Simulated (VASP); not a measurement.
Set up this calculation in VASP 6.6.1, as the native input.

```
Task                   : single point
Functional             : PBE
Potentials or basis    : VASP PAW PBE potentials, release 64 (Nb_sv, Si, B)
Cutoff                 : 500 eV
k mesh                 : 4 × 4 × 4
Occupations            : gaussian, width 0.1 eV
Spin                   : collinear spin
Starting moments       : [1.0, 0.0, 0.0, 0.0, 0.0] μB
Dipole correction      : no
Further INCAR settings : ALGO = Normal; EDIFF = 1e-06; NBANDS = 25
```

The structure of NbSiB3 lies in POSCAR:

```
NbSiB3
1.0
    3.8523370070      0.0000000000      0.0000000000
    0.0000000000      3.8523370070      0.0000000000
    0.0000000000      0.0000000000      3.8523370070
Nb Si B
1 1 3
Direct
    0.0000000000      0.0000000000      0.0000000000
    0.5000000000      0.5000000000      0.5000000000
    0.5000000000      0.5000000000      0.0000000000
    0.5000000000      0.0000000000      0.5000000000
    0.0000000000      0.5000000000      0.5000000000
```

The cell was generated, and may not be a known phase.

One way to write it, as run:

INCAR

```
SYSTEM = NbSiB3
  PREC = Accurate
  ENCUT = 500
  EDIFF = 1E-6
  ISMEAR = 0
  SIGMA = 0.1
  LREAL = .False.
  LASPH = .True.
  NELM = 200
  ALGO = Normal
  ISIF = 2
  LWAVE = .False.
  LCHARG = .True.
  ISPIN = 2
  MAGMOM = 1 0 0 0 0
  LORBIT = 11
  LMAXMIX = 4
  GGA = PE
  LELF = .True.
  LVHAR = .True.
  NBANDS = 25
  GGA_COMPAT = .False.
```

KPOINTS

```
Automatic mesh
0
Gamma
  4 4 4
  0 0 0
```

Potentials or basis: VASP PAW PBE potentials, release 64 (Nb_sv, Si, B).

Run with:

```sh
$ cat potpaw_PBE.64/Nb_sv/POTCAR potpaw_PBE.64/Si/POTCAR potpaw_PBE.64/B/POTCAR > POTCAR
$ mpirun -np 1 vasp_std > vasp.out
```

It gave:

| Property | Result |
| --- | --- |
| Pressure | 0.0 GPa |
| Band gap on the k mesh | zero (filled and empty bands overlap) |
| Net moment | 0.00 μB per cell |
| Valence electrons inside the program's atomic spheres | Nb 10.39; Si 1.80; B 1.79 |

Caveat: the k points lie up to 0.41 Å⁻¹ apart, too coarse for converged energies and pressures of a metal.

Run time: 26 s on 1 thread of Intel Xeon 8481C, with other jobs on the host, peak memory 0.18 GiB.
